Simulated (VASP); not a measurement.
# InSb in VASP: a series of runs

Runs on InSb. Level: PBE+D3(BJ). Tasks: single point.

All numbers are computed with VASP 6.6.1; they aren't measurements. Logs are shortened: lines on timing, memory, paths and dates and some standing lists are left out, and cuts for length are marked.

**1. The cell of the first run**

The cell holds a slab with vacuum, 4 atoms: a = 4.645 Å, b = 4.645 Å, c = 19.049 Å, α = 90.00°, β = 90.00°, γ = 120.00°.

**2. Single point, PBE+D3(BJ) (layers slid over each other)**

INCAR

```
SYSTEM = InSb
PREC = Accurate
ENCUT = 400
EDIFF = 1E-6
ISMEAR = 0
SIGMA = 0.05
LREAL = .False.
LASPH = .True.
NELM = 120
ALGO = Normal
ISIF = 2
LWAVE = .False.
LCHARG = .False.
LDIPOL = .True.
IDIPOL = 3
DIPOL = 0.5 0.5 0.392
GGA = PE
IVDW = 12
NBANDS = 26
GGA_COMPAT = .False.
NELMDL = -8
```

KPOINTS

```
regular mesh
0
Gamma
  6 6 1
  0 0 0
```

POSCAR

```
InSb
1.0
    4.6453223757      0.0000000000      0.0000000000
   -2.3226611879      4.0229671861      0.0000000000
    0.0000000000      0.0000000000     19.0491149520
In Sb
2 2
Direct
    0.3333333333      0.6666666667      0.2768925217
    0.3333333333      1.6666666667      0.5485354558
    0.6666666667      0.3333333333      0.2362314476
    0.6666666667      1.3333333333      0.5078743816
```

Potentials or basis: VASP PAW PBE potentials, release 64 (In_d, Sb).

Run with:

```bash
cat potpaw_PBE.64/In_d/POTCAR potpaw_PBE.64/Sb/POTCAR > POTCAR
mpirun -np 1 vasp_std > vasp.out
```

OUTCAR:

```text
SYSTEM = InSb
   PREC = Accurate
   ENCUT = 400
   EDIFF = 1E-6
   ISMEAR = 0
   LREAL = .False.
   LASPH = .True.
   NELM = 120
   ISIF = 2
   GGA = PE
   IVDW = 12
   NELMDL = -8
 IVDW          = 12

 ion  position               nearest neighbor table
   1  0.333  0.667  0.277-   3 2.79   3 2.79   3 2.79
   2  0.333  0.667  0.549-   4 2.79   4 2.79   4 2.79
   3  0.667  0.333  0.236-   1 2.79   1 2.79   1 2.79
   4  0.667  0.333  0.508-   2 2.79   2 2.79   2 2.79

  LATTYP: Found a hexagonal cell.
 ALAT       =     4.6453223757
 C/A-ratio  =     4.1007089307

  Lattice vectors:

 A1 = (   4.6453223757,   0.0000000000,   0.0000000000)
 A2 = (  -2.3226611879,   4.0229671861,   0.0000000000)
 A3 = (   0.0000000000,   0.0000000000,  19.0491149520)

Analysis of symmetry for initial positions (statically):
=====================================================================
 Subroutine PRICEL returns:
 Original cell was already a primitive cell.

 Routine SETGRP: Setting up the symmetry group for a
 hexagonal supercell.

 Subroutine GETGRP returns: Found  6 space group operations
 (whereof  6 operations were pure point group operations)
 out of a pool of 24 trial point group operations.

The static configuration has the point symmetry C_3v.

Analysis of symmetry for dynamics (positions and initial velocities):
=====================================================================
 Subroutine PRICEL returns:
 Original cell was already a primitive cell.

 Routine SETGRP: Setting up the symmetry group for a
 hexagonal supercell.

 Subroutine GETGRP returns: Found  6 space group operations
 (whereof  6 operations were pure point group operations)
 out of a pool of 24 trial point group operations.

The dynamic configuration has the point symmetry C_3v.

 Subroutine INISYM returns: Found  6 space group operations
 (whereof  6 operations are pure point group operations),
 and found     1 'primitive' translations

----------------------------------------------------------------------------------------

                                     Primitive cell

  volume of cell :     355.9895

  direct lattice vectors                    reciprocal lattice vectors
     4.645322376  0.000000000  0.000000000     0.215270313  0.124286373  0.000000000
    -2.322661188  4.022967186  0.000000000     0.000000000  0.248572746  0.000000000
     0.000000000  0.000000000 19.049114952     0.000000000  0.000000000  0.052495877

  length of vectors
     4.645322376  4.645322376 19.049114952     0.248572746  0.248572746  0.052495877

  position of ions in fractional coordinates (direct lattice)
     0.333333333  0.666666667  0.276892522
     0.333333333  0.666666667  0.548535456
     0.666666667  0.333333333  0.236231448
     0.666666667  0.333333333  0.507874382

  ion indices of the primitive-cell ions
   primitive index   ion index
                 1           1
                 2           2
                 3           3
                 4           4

----------------------------------------------------------------------------------------

 KPOINTS: regular mesh

Automatic generation of k-mesh.
 Grid dimensions read from file:
 generate k-points for:    6    6    1

 Generating k-lattice:

  Cartesian coordinates                     Fractional coordinates (reciprocal lattice)
     0.035878385  0.020714395  0.000000000     0.166666667  0.000000000  0.000000000
     0.000000000  0.041428791  0.000000000     0.000000000  0.166666667  0.000000000
     0.000000000  0.000000000  0.052495877     0.000000000  0.000000000  1.000000000

  Length of vectors
     0.041428791  0.041428791  0.052495877

  Shift w.r.t. Gamma in fractional coordinates (k-lattice)
     0.000000000  0.000000000  0.000000000

 Subroutine IBZKPT returns following result:
 ===========================================

 Found      7 irreducible k-points:

 Following reciprocal coordinates:
            Coordinates               Weight
  0.000000  0.000000  0.000000      1.000000
  0.166667 -0.000000  0.000000      6.000000
  0.333333  0.000000  0.000000      6.000000
  0.500000 -0.000000  0.000000      3.000000
  0.166667  0.166667  0.000000      6.000000
  0.333333  0.166667  0.000000     12.000000
  0.333333  0.333333  0.000000      2.000000
   k-points           NKPTS =      7   k-points in BZ     NKDIM =      7   number of bands    NBANDS=     26
   number of dos      NEDOS =    301   number of ions     NIONS =      4
   total plane-waves  NPLWV = 113400
   dimension x,y,z NGX =    30 NGY =   30 NGZ =  126
   dimension x,y,z NGXF=    60 NGYF=   60 NGZF=  252
   ions per type =               2   2
   NGX,Y,Z   is equivalent  to a cutoff of  10.74, 10.74, 11.00 a.u.
   NGXF,Y,Z  is equivalent  to a cutoff of  21.47, 21.47, 21.99 a.u.
 SYSTEM =  InSb
   PREC   = accura    normal or accurate (medium, high low for compatibility)
   ISTART =      0    job   : 0-new  1-cont  2-samecut
   ICHARG =      2    charge: 1-file 2-atom 10-const
   ISPIN  =      1    spin polarized calculation?
   LNONCOLLINEAR =      F non collinear calculations
   LSORBIT =      F    spin-orbit coupling
   LASPH  =      T    aspherical Exc in radial PAW
   ENCUT  =  400.0 eV  29.40 Ry    5.42 a.u.   7.58  7.58 31.06*2*pi/ulx,y,z
   NELM   =    120;   NELMIN=  2; NELMDL= -8     # of ELM steps
   EDIFF  = 0.1E-05   stopping-criterion for ELM
   LREAL  =      F    real-space projection
   EDIFFG = 0.1E-04   stopping-criterion for IOM
   NSW    =      0    number of steps for IOM
   IBRION =     -1    ionic relax: 0-MD 1-quasi-New 2-CG
   NFREE  =      0    steps in history (QN), initial steepest desc. (CG)
   ISIF   =      2    stress and relaxation
   ISYM   =      2    0-nonsym 1-usesym 2-fastsym
   POTIM  = 0.5000    time-step for ionic-motion
   TEBEG  =    0.0;   TEEND  =   0.0 temperature during run
   PSTRESS=    0.0 pullay stress
   NELECT =      36.0000    total number of electrons
   NUPDOWN=      -1.0000    fix difference up-down
   EMIN   =  10.00;   EMAX   =-10.00  energy-range for DOS
   EFERMI =   0.00;   METHOD = LEGACY
   ISMEAR =     0;   SIGMA  =   0.05  broadening in eV -4-tet -1-fermi 0-gaus
   EFERMI_NEDOS =   21; number of points for ismear=-14 and -15
   IALGO  =     38    algorithm
   IMIX   =      4    mixing-type and parameters
     AMIX     =   0.40;   BMIX     =  1.00
     AMIX_MAG =   1.60;   BMIX_MAG =  1.00
  volume/ion in A,a.u.               =      89.00       600.58
  Fermi-wavevector in a.u.,A,eV,Ry     =   0.762717  1.441326  7.915010  0.581737
  Thomas-Fermi vector in A             =   1.862240
   LORBIT       =      0    0 simple, 1 ext, 2 COOP (PROOUT), +10 PAW based schemes
   GGA     = PE    functional components
   LHFCALC =     F    Hartree Fock is set to
   AEXX    =    0.0000 exact exchange contribution
   IVDW    =    12    specifies the selected vdW correction
   LEPSILON=     F    determine dielectric tensor
   LRPA    =     F    only Hartree local field effects (RPA)
 non-spin polarized calculation
 Gauss-broadening in eV      SIGMA  =   0.05
  energy-cutoff  :      400.00
  volume of cell :      355.99
 maximum number of plane-waves:      6493
   NGX = 15   NGY = 15   NGZ = 63

 number of electron      36.0000018 magnetization

 dipolmoment           0.000000      0.000000     -0.130004 electrons x Angstroem

 Free energy of the ion-electron system (eV)
  ---------------------------------------------------
  ext. energy  EPLUGINS =         0.00000000
  ---------------------------------------------------
  free energy    TOTEN  =       -12.36685208 eV

  energy without entropy =      -12.36657971  energy(sigma->0) =      -12.36671589

 E-fermi :  -0.8163     XC(G=0):  -4.2348

 val. band max:       -0.9011240512   @ k =   0.0000   0.0000   0.0000
 cond. band min:      -0.7483252142   @ k =   0.0000   0.0000   0.0000
 fundamental gap:      0.1527988370
 Fermi energy:        -0.8163125124

 k-point     1 :       0.0000    0.0000    0.0000
  band No.  band energies     occupation
      1     -15.7056      2.00000
      2     -15.6414      2.00000
      3     -15.6414      2.00000
      4     -15.5664      2.00000
      5     -15.5664      2.00000
      6     -15.1369      2.00000
[... 18 lines left out ...]
     25       3.2124      0.00000
     26       3.2124      0.00000

 k-point     2 :       0.1667   -0.0000    0.0000
  band No.  band energies     occupation
      1     -15.7009      2.00000
      2     -15.6474      2.00000
      3     -15.6405      2.00000
      4     -15.5692      2.00000
      5     -15.5606      2.00000
      6     -15.1320      2.00000
[... 18 lines left out ...]
     25       3.3655      0.00000
     26       3.4772      0.00000

 k-point     3 :       0.3333    0.0000    0.0000
  band No.  band energies     occupation
      1     -15.6936      2.00000
      2     -15.6574      2.00000
      3     -15.6395      2.00000
      4     -15.5745      2.00000
      5     -15.5481      2.00000
      6     -15.1241      2.00000
[... 18 lines left out ...]
     25       4.5292      0.00000
     26       4.5627      0.00000

 k-point     4 :       0.5000   -0.0000    0.0000
  band No.  band energies     occupation
      1     -15.6920      2.00000
      2     -15.6604      2.00000
      3     -15.6392      2.00000
      4     -15.5770      2.00000
      5     -15.5415      2.00000
      6     -15.1220      2.00000
[... 18 lines left out ...]
     25       4.7422      0.00000
     26       4.8101      0.00000

 k-point     5 :       0.1667    0.1667    0.0000
  band No.  band energies     occupation
      1     -15.6942      2.00000
      2     -15.6553      2.00000
      3     -15.6402      2.00000
      4     -15.5725      2.00000
      5     -15.5523      2.00000
      6     -15.1249      2.00000
[... 18 lines left out ...]
     25       3.6673      0.00000
     26       4.1802      0.00000

 k-point     6 :       0.3333    0.1667    0.0000
  band No.  band energies     occupation
      1     -15.6884      2.00000
      2     -15.6616      2.00000
      3     -15.6407      2.00000
      4     -15.5754      2.00000
      5     -15.5442      2.00000
      6     -15.1184      2.00000
[... 18 lines left out ...]
     25       4.3876      0.00000
     26       4.8148      0.00000

 k-point     7 :       0.3333    0.3333    0.0000
  band No.  band energies     occupation
      1     -15.6829      2.00000
      2     -15.6652      2.00000
      3     -15.6422      2.00000
      4     -15.5748      2.00000
      5     -15.5440      2.00000
      6     -15.1123      2.00000
[... 18 lines left out ...]
     25       4.2941      0.00000
     26       4.9453      0.00000

------------------------ aborting loop because EDIFF is reached ----------------------------------------

 vacuum level on the upper side and lower side of the slab       (xc-potential included)        -0.642         0.522

 Edisp (eV)   -0.71484

 E8    (eV) :    -0.3515

  FORCE on cell =-STRESS in cart. coord.  units (eV):
  Direction    XX          YY          ZZ          XY          YZ          ZX
  --------------------------------------------------------------------------------------
  -------------------------------------------------------------------------------------
  Total      -0.15269    -0.15269    -0.37800     0.00000     0.00000     0.00000
  in kB      -0.68720    -0.68720    -1.70125     0.00000     0.00000     0.00000
  external pressure =       -1.03 kB  Pullay stress =        0.00 kB

 VOLUME and BASIS-vectors are now :
 -----------------------------------------------------------------------------
  energy-cutoff  :      400.00
  volume of cell :      355.99
      direct lattice vectors                 reciprocal lattice vectors
     4.645322376  0.000000000  0.000000000     0.215270313  0.124286373  0.000000000
    -2.322661188  4.022967186  0.000000000     0.000000000  0.248572746  0.000000000
     0.000000000  0.000000000 19.049114952     0.000000000  0.000000000  0.052495877

 POSITION                                       TOTAL-FORCE (eV/Angst)
 -----------------------------------------------------------------------------------
     -0.00000      2.68198      5.27456         0.000000     -0.000000      0.079676
     -0.00000      2.68198     10.44911         0.000000      0.000000      0.017839
      2.32266      1.34099      4.50000        -0.000000     -0.000000     -0.000322
      2.32266      1.34099      9.67456        -0.000000     -0.000000     -0.097193
 -----------------------------------------------------------------------------------
    total drift:                                0.000001     -0.000000     -0.000750

  FREE ENERGIE OF THE ION-ELECTRON SYSTEM (eV)
  ---------------------------------------------------
  free  energy   TOTEN  =       -13.0816912181 eV

  energy  without entropy=      -13.0814188508  energy(sigma->0) =      -13.08155503

 vacuum level on the upper side and lower side of the slab         2.921         4.194
```

Run time: 96 s. Hardware: 1 thread of Intel Xeon (Emerald Rapids), shared host; peak memory 0.34 GiB.

Results:

```
Free energy                : -13.0817 eV
Largest force              : 0.097 eV/Å
Band gap on the k mesh     : 0.15 eV
Dispersion energy per atom : -0.179 eV
```

Forces in eV/Å, atoms in the order of the input:
```
In   0.000  0.000  0.080
In   0.000  0.000  0.018
Sb   0.000  0.000  0.000
Sb   0.000  0.000 -0.097
```

Caveat: the cell differs from its parent crystal (layers slid over each other); semilocal functionals underestimate gaps, and a narrow one can read as zero; spin-orbit coupling is left out, which moves the levels of the heavy elements.

**3. Single point, PBE+D3(BJ) (layers slid over each other)**

INCAR

```
SYSTEM = InSb
  PREC = Accurate
  ENCUT = 400
  EDIFF = 1E-6
  ISMEAR = 0
  SIGMA = 0.05
  LREAL = .False.
  LASPH = .True.
  NELM = 120
  ALGO = Normal
  ISIF = 2
  LWAVE = .False.
  LCHARG = .False.
  LDIPOL = .True.
  IDIPOL = 3
  DIPOL = 0.5 0.5 0.392
  GGA = PE
  IVDW = 12
  NBANDS = 26
  GGA_COMPAT = .False.
  NELMDL = -8
```

KPOINTS

```
Automatic mesh
0
Gamma
  6 6 1
  0 0 0
```

POSCAR

```
InSb
1.0
    4.6453223757      0.0000000000      0.0000000000
   -2.3226611879      4.0229671861      0.0000000000
    0.0000000000      0.0000000000     19.0491149520
In Sb
2 2
Direct
    0.3333333333      0.6666666667      0.2768925217
    0.6666666667      1.3333333333      0.5485354558
    0.6666666667      0.3333333333      0.2362314476
    1.0000000000      1.0000000000      0.5078743816
```

Potentials or basis: VASP PAW PBE potentials, release 64 (In_d, Sb).

Run with:

```bash
cat potpaw_PBE.64/In_d/POTCAR potpaw_PBE.64/Sb/POTCAR > POTCAR
mpirun -np 1 vasp_std > vasp.out
```

It took 85 s on 1 thread of Intel Xeon 8481C, shared host; peak memory 0.34 GiB.

Results (log left out):

```
Free energy                : -13.1035 eV
Largest force              : 0.109 eV/Å
Band gap on the k mesh     : 0.17 eV
Dispersion energy per atom : -0.179 eV
```

Forces in eV/Å, atoms in the order of the input:
```
In   0.000  0.000  0.106
In   0.000  0.000 -0.019
Sb   0.000  0.000  0.022
Sb   0.000  0.000 -0.109
```

Levels at points of the mesh, in eV from the valence-band top:
| k point | band 15 | band 16 | band 17 | band 18 | band 19 | band 20 | band 21 | band 22 |
| --- | --- | --- | --- | --- | --- | --- | --- | --- |
| (0.00, 0.00, 0.00) | -0.58 | -0.58 | 0.00 | 0.00 | 0.17 | 0.74 | 2.20 | 3.36 |
| (0.50, 0.00, 0.00) | -1.74 | -1.16 | -1.14 | -0.53 | 0.62 | 1.34 | 1.76 | 2.39 |

Caveat: the cell differs from its parent crystal (layers slid over each other); semilocal functionals underestimate gaps, and a narrow one can read as zero; spin-orbit coupling is left out, which moves the levels of the heavy elements.

(Continued in part 2 of 2.)
